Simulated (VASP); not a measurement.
A run of VASP 6.6.1 is set up as follows.

Contents of INCAR:

```
SYSTEM = SiGe
ALGO = Normal ; EDIFF = 1E-6
ENCUT = 520 ; GGA = PS
ISIF = 2 ; ISMEAR = -1
LASPH = .TRUE. ; LCHARG = .FALSE.
LREAL = Auto ; LWAVE = .FALSE.
NBANDS = 86 ; NELM = 100
PREC = Accurate ; SIGMA = 0.2241
```

KPOINTS

```
Automatic mesh
0
Gamma
  2 2 2
  0.5 0.5 0.5
```

POSCAR

```
SiGe
1.0
    2.0152437186     -3.4905045103     -6.6590150200
    2.0152437186     -3.4905045103      6.6590150200
   -8.0609748746      0.0000000000      0.0000000000
Si Ge
8 8
Direct
    0.8720553912      0.7637207504      0.1631175652
    0.3829364703      0.2694408560      0.1551158921
    0.9096695241      0.7718647591      0.6634791058
    0.4631038756      0.3109343736      0.7538926512
    0.9498158201      0.3595327244      0.3414246381
    0.4988185207      0.8496008801      0.3173361494
    0.9716329166      0.3406667771      0.8526042844
    0.4550495453      0.8378145627      0.8015274049
    0.0837381011      0.6371711522      0.1636308095
    0.5704627699      0.0687158914      0.1645666688
    0.0742595243      0.5657754602      0.6825126697
    0.5906697837      0.0919705031      0.6653250548
    0.1610805780      0.1228471457      0.3479546339
    0.6804426755      0.6681818532      0.3277302251
    0.1659310484      0.1777129711      0.8109200876
    0.6712635433      0.6672022820      0.8186063038
```

Potentials or basis: VASP PAW PBE potentials, release 64 (Si, Ge_d).

The run is started by

```console
$ cat potpaw_PBE.64/Si/POTCAR potpaw_PBE.64/Ge_d/POTCAR > POTCAR
$ mpirun -np 1 vasp_std > vasp.out
```

(1) Predict the pressure.

(2) Predict the band gap on the k mesh.

(3) Estimate the largest force.

Answers

(1) -4.4 GPa.

(2) 0.60 eV, indirect (least direct gap 0.60 eV).

(3) 3.274 eV/Å.

Caveat: the PAW data sets were made with another functional, which shifts forces and pressure a little.

Timing: the PBEsol single point behind this (16 atoms in its input) took 2.6 min on one MPI rank of Intel Xeon Platinum 8488C (Sapphire Rapids). The host was shared, so the time is rough.
